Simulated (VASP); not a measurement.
Input of a VASP 6.6.1 run:

Contents of INCAR:

```
SYSTEM = TiB
ALGO = Normal ; EDIFF = 1E-7
ENCUT = 520 ; ISIF = 2
ISMEAR = -1 ; LASPH = .TRUE.
LCHARG = .FALSE. ; LREAL = .FALSE.
LWAVE = .FALSE. ; NBANDS = 14
NELM = 60 ; PREC = Accurate
SIGMA = 0.05
```

The input KPOINTS:

```
k-points
0
G
  9 9 9
  0 0 0
```

Contents of POSCAR:

```
TiB
1.0
    0.0000000000      2.1010000000      2.1010000000
    2.1010000000      0.0000000000      2.1010000000
    2.1010000000      2.1010000000      0.0000000000
Ti B
1 1
Direct
   -0.0592622561      0.3796625416      0.3397996192
    0.3092622561     -0.1296625416     -0.0897996192
```

Potentials or basis: VASP PAW LDA potentials, release 64 (Ti_sv, B).

Launch:

```sh
$ cat potpaw_LDA.64/Ti_sv/POTCAR potpaw_LDA.64/B/POTCAR > POTCAR
$ mpirun -np 1 vasp_std > vasp.out
```

Problem. Predict the largest force.

Solution. 5.709 eV/Å.

Problem. What does it give for the pressure?

Solution. 59.5 GPa.

Stress tensor (GPa, compression positive):
```
 48.70   3.90  10.68
  3.90  48.70 -10.68
 10.68 -10.68  81.20
```

Caveat: forces of over 1 eV/Å act on the atoms, so gaps and moduli don't describe the material at rest.

Time and hardware: the LDA single point behind this (2 atoms in its input) took 23 s of wall time on one MPI rank of Intel Xeon Platinum 8488C (Sapphire Rapids). The host was shared with other jobs, which can slow a run.
